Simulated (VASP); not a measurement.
# InGeS (an interface model) in VASP: single point with PBE+D3(BJ)

Aim: the single point of InGeS (an interface model) with PBE+D3(BJ).

Everything below comes from runs of VASP 6.6.1. Logs are shortened: lines on timing, memory, paths and dates and some standing lists are left out, and cuts for length are marked.

## Step 1: The cell of the first run

The cell holds layers of an interface, 6 atoms: a = 3.947 Å, b = 3.947 Å, c = 24.080 Å, α = 90.00°, β = 90.00°, γ = 120.00°.

## Step 2: Single point, PBE+D3(BJ)

INCAR

```
PREC = Accurate
ENCUT = 410
EDIFF = 1E-6
ISMEAR = 0
SIGMA = 0.04
LREAL = False
LASPH = True
NELM = 120
ALGO = Normal
ISIF = 2
LWAVE = False
LCHARG = False
LDIPOL = True
IDIPOL = 3
DIPOL = 0.5 0.5 0.504
GGA = PE
IVDW = 12
NBANDS = 42
GGA_COMPAT = False
NELMDL = -8
```

KPOINTS

```
Automatic mesh
0
Gamma
  12 12 1
```

POSCAR

```
InGeS
1.0
    3.9474320156      0.0000000000      0.0000000000
   -1.9737160078      3.4185764052      0.0000000000
    0.0000000000      0.0000000000     24.0800000000
S In Ge
2 2 2
Direct
    0.6666666667      0.3333333333      0.3141081864
    0.6666666667      0.3333333333      0.5260378230
    0.3333333333      0.6666666667      0.3617200763
    0.3333333333      0.6666666667      0.4780354508
    0.6666666667      0.3333333333      0.6579193710
    0.3333333333      0.6666666667      0.6887571657
```

Potentials or basis: VASP PAW PBE potentials, release 64 (S, In_d, Ge_d).

The run is started by

```
$ cat potpaw_PBE.64/S/POTCAR potpaw_PBE.64/In_d/POTCAR potpaw_PBE.64/Ge_d/POTCAR > POTCAR
$ mpirun -np 1 vasp_std > vasp.out
```

OUTCAR:

```text
PREC = Accurate
   ENCUT = 410
   EDIFF = 1E-6
   ISMEAR = 0
   LREAL = False
   LASPH = True
   NELM = 120
   ISIF = 2
   GGA = PE
   IVDW = 12
   NELMDL = -8
 IVDW          = 12

 ion  position               nearest neighbor table
   1  0.667  0.333  0.314-   3 2.55   3 2.55   3 2.55
   2  0.667  0.333  0.526-   4 2.56   4 2.56   4 2.56
   3  0.333  0.667  0.362-   1 2.55   1 2.55   1 2.55   4 2.80
   4  0.333  0.667  0.478-   2 2.56   2 2.56   2 2.56   3 2.80
   5  0.667  0.333  0.658-   6 2.40   6 2.40   6 2.40
   6  0.333  0.667  0.689-   5 2.40   5 2.40   5 2.40

  LATTYP: Found a hexagonal cell.
 ALAT       =     3.9474320156
 C/A-ratio  =     6.1001683892

  Lattice vectors:

 A1 = (   3.9474320156,   0.0000000000,   0.0000000000)
 A2 = (  -1.9737160078,   3.4185764052,   0.0000000000)
 A3 = (   0.0000000000,   0.0000000000,  24.0800000000)

Analysis of symmetry for initial positions (statically):
=====================================================================
 Subroutine PRICEL returns:
 Original cell was already a primitive cell.

 Routine SETGRP: Setting up the symmetry group for a
 hexagonal supercell.

 Subroutine GETGRP returns: Found  6 space group operations
 (whereof  6 operations were pure point group operations)
 out of a pool of 24 trial point group operations.

The static configuration has the point symmetry C_3v.

Analysis of symmetry for dynamics (positions and initial velocities):
=====================================================================
 Subroutine PRICEL returns:
 Original cell was already a primitive cell.

 Routine SETGRP: Setting up the symmetry group for a
 hexagonal supercell.

 Subroutine GETGRP returns: Found  6 space group operations
 (whereof  6 operations were pure point group operations)
 out of a pool of 24 trial point group operations.

The dynamic configuration has the point symmetry C_3v.

 Subroutine INISYM returns: Found  6 space group operations
 (whereof  6 operations are pure point group operations),
 and found     1 'primitive' translations

----------------------------------------------------------------------------------------

                                     Primitive cell

  volume of cell :     324.9499

  direct lattice vectors                    reciprocal lattice vectors
     3.947432016  0.000000000  0.000000000     0.253329252  0.146259712  0.000000000
    -1.973716008  3.418576405  0.000000000     0.000000000  0.292519424  0.000000000
     0.000000000  0.000000000 24.080000000     0.000000000  0.000000000  0.041528239

  length of vectors
     3.947432016  3.947432016 24.080000000     0.292519424  0.292519424  0.041528239

  position of ions in fractional coordinates (direct lattice)
[... 94 lines left out ...]
   EMIN   =  10.00;   EMAX   =-10.00  energy-range for DOS
   EFERMI =   0.00;   METHOD = LEGACY
   ISMEAR =     0;   SIGMA  =   0.04  broadening in eV -4-tet -1-fermi 0-gaus
   EFERMI_NEDOS =   21; number of points for ismear=-14 and -15
   IALGO  =     38    algorithm
   IMIX   =      4    mixing-type and parameters
     AMIX     =   0.40;   BMIX     =  1.00
     AMIX_MAG =   1.60;   BMIX_MAG =  1.00
  volume/ion in A,a.u.               =      54.16       365.48
  Fermi-wavevector in a.u.,A,eV,Ry     =   0.962315  1.818512 12.599682  0.926050
  Thomas-Fermi vector in A             =   2.091763
   LORBIT       =      0    0 simple, 1 ext, 2 COOP (PROOUT), +10 PAW based schemes
   GGA     = PE    functional components
   LHFCALC =     F    Hartree Fock is set to
   AEXX    =    0.0000 exact exchange contribution
   IVDW    =    12    specifies the selected vdW correction
   LEPSILON=     F    determine dielectric tensor
   LRPA    =     F    only Hartree local field effects (RPA)
 non-spin polarized calculation
 Gauss-broadening in eV      SIGMA  =   0.04
  energy-cutoff  :      410.00
  volume of cell :      324.95
 maximum number of plane-waves:      6223
 NGX is ok and might be reduce to    28
   NGX = 13   NGY = 13   NGZ = 79

 number of electron      65.9999967 magnetization

 dipolmoment           0.000000      0.000000      0.016125 electrons x Angstroem

 Free energy of the ion-electron system (eV)
  ---------------------------------------------------
  ext. energy  EPLUGINS =         0.00000000
  ---------------------------------------------------
  free energy    TOTEN  =       -23.50865261 eV

  energy without entropy =      -23.50800983  energy(sigma->0) =      -23.50833122

 E-fermi :   0.1001     XC(G=0):  -4.9103

 val. band max:       -0.0245907019   @ k =   0.0000   0.0000   0.0000
 cond. band min:       0.1309323909   @ k =   0.0833   0.0000   0.0000
 fundamental gap:      0.1555230928
 Fermi energy:         0.1001367937

 k-point     1 :       0.0000    0.0000    0.0000
  band No.  band energies     occupation
      1     -24.2570      2.00000
      2     -24.2570      2.00000
      3     -24.2141      2.00000
      4     -24.1852      2.00000
      5     -24.1852      2.00000
      6     -24.0532      2.00000
[... 844 lines left out ...]
     41       5.5357      0.00000
     42       6.3283      0.00000

------------------------ aborting loop because EDIFF is reached ----------------------------------------

 vacuum level on the upper side and lower side of the slab       (xc-potential included)         0.098        -0.116

 Edisp (eV)   -1.38018

 E8    (eV) :    -0.6267

  FORCE on cell =-STRESS in cart. coord.  units (eV):
  Direction    XX          YY          ZZ          XY          YZ          ZX
  --------------------------------------------------------------------------------------
  -------------------------------------------------------------------------------------
  Total      -0.15094    -0.15094    -0.13075    -0.00000     0.00000     0.00000
  in kB      -0.74420    -0.74420    -0.64469    -0.00000     0.00000     0.00000
  external pressure =       -0.71 kB  Pullay stress =        0.00 kB

 VOLUME and BASIS-vectors are now :
 -----------------------------------------------------------------------------
  energy-cutoff  :      410.00
  volume of cell :      324.95
      direct lattice vectors                 reciprocal lattice vectors
     3.947432016  0.000000000  0.000000000     0.253329252  0.146259712  0.000000000
    -1.973716008  3.418576405  0.000000000     0.000000000  0.292519424  0.000000000
     0.000000000  0.000000000 24.080000000     0.000000000  0.000000000  0.041528239

 POSITION                                       TOTAL-FORCE (eV/Angst)
 -----------------------------------------------------------------------------------
      1.97372      1.13953      7.56373         0.000000     -0.000000     -0.006544
      1.97372      1.13953     12.66699         0.000000     -0.000000     -0.000083
     -0.00000      2.27905      8.71022         0.000000     -0.000000      0.008039
     -0.00000      2.27905     11.51109        -0.000000      0.000000     -0.004928
      1.97372      1.13953     15.84270        -0.000000      0.000000      0.006990
     -0.00000      2.27905     16.58527         0.000000      0.000000     -0.003475
 -----------------------------------------------------------------------------------
    total drift:                                0.000001     -0.000000      0.001533

  FREE ENERGIE OF THE ION-ELECTRON SYSTEM (eV)
  ---------------------------------------------------
  free  energy   TOTEN  =       -24.8888366451 eV

  energy  without entropy=      -24.8881938639  energy(sigma->0) =      -24.88851525

 vacuum level on the upper side and lower side of the slab         4.755         4.538
```

stdout:

```text
POSCAR found type information on POSCAR S InGe
 POSCAR found :  3 types and       6 ions
 scaLAPACK will be used
 LDA part: xc-table for (Slater+PW92), standard interpolation
 POSCAR, INCAR and KPOINTS ok, starting setup
 FFT: planning ... GRIDC
 FFT: planning ... GRID_SOFT
 FFT: planning ... GRID
 WAVECAR not read
 entering main loop
```

Run time: 6.8 min. Hardware: 1 thread of Intel Xeon (Emerald Rapids), shared host; peak memory 0.46 GiB.

What came out:

```
Free energy                : -24.8888 eV
Largest force              : 0.008 eV/Å
Band gap on the k mesh     : zero (bands 33 and 34 overlap by 0.16 eV)
Dispersion energy per atom : -0.230 eV
```

Forces on the atoms (eV/Å):
```
S    0.000  0.000 -0.007
S    0.000  0.000  0.000
In   0.000  0.000  0.008
In   0.000  0.000 -0.005
Ge   0.000  0.000  0.007
Ge   0.000  0.000 -0.003
```

Caveat: spin-orbit coupling is left out, which moves the levels of the heavy elements.

The gap in the log of VASP goes by the Fermi energy; the results here count the filled bands.